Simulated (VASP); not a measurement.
Si2Ni, 6 atoms in the cell. The cell holds a slab with vacuum, 6 atoms: a = 3.952 Å, b = 3.952 Å, c = 28.501 Å, α = 90.00°, β = 90.00°, γ = 120.00°. 

```yaml
Program: VASP 6.6.1
Task: single point
Functional: PBE
Potentials_or_basis: VASP PAW PBE potentials, release 64 (Si, Ni)
Cutoff: 520 eV
k_mesh: 12 × 12 × 1
Occupations: methfessel-paxton, width 0.1 eV
Spin: no spin polarisation
Dipole_correction: yes
Further_INCAR_settings: ALGO = Normal; EDIFF = 1e-06; NBANDS = 27; NELMDL = -8
```

Potentials or basis: VASP PAW PBE potentials, release 64 (Si, Ni).

Command:

```bash
$ cat potpaw_PBE.64/Si/POTCAR potpaw_PBE.64/Ni/POTCAR > POTCAR
$ mpirun -np 1 vasp_std > vasp.out
```

Hardware: 1 thread of Intel Xeon 8481C (shared host).

Task: Estimate the wall time of this run.

Result: Wall time 11 min on 1 thread of Intel Xeon 8481C, with other jobs on the host, peak memory 0.52 GiB. Counts: scf iterations 31, k points 19.
